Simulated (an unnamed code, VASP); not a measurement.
Tl: VASP beside the unnamed code

```
Tl
1.0
     3.23737    0.00000    0.00000
    -1.61869    2.80365    0.00000
     0.00000    0.00000   10.51939
Tl
4
Cartesian
  1.6187 2.8036 0.0000
  1.6187 2.8036 5.2597
  0.0000 1.8691 2.6298
  1.6187 0.9345 7.8895
```

Alike in both runs: task single point; functional LDA; k mesh 12 × 12 × 4; occupations fermi-dirac, width 0.1 eV; no spin polarisation.

|  | VASP | unnamed code |
| --- | --- | --- |
| version | VASP 6.6.1 | unnamed code |
| potentials or method | VASP PAW LDA potentials, release 64 (Tl_d), cutoff 520 eV | plane waves (420 eV) with PAW, scalar-relativistic |
| valence electrons in the cell | 52 | 52 |

```csv
,VASP,unnamed code,unnamed code less VASP
pressure (GPa),8.0,7.8,-0.17
"traceless stress, the component that is largest in VASP (GPa)",0.12,0.12,0.000
```

LDA's correlation is that of Perdew and Zunger in VASP and of Perdew and Wang (1992) in the unnamed code.

Neither program's run includes spin-orbit coupling.
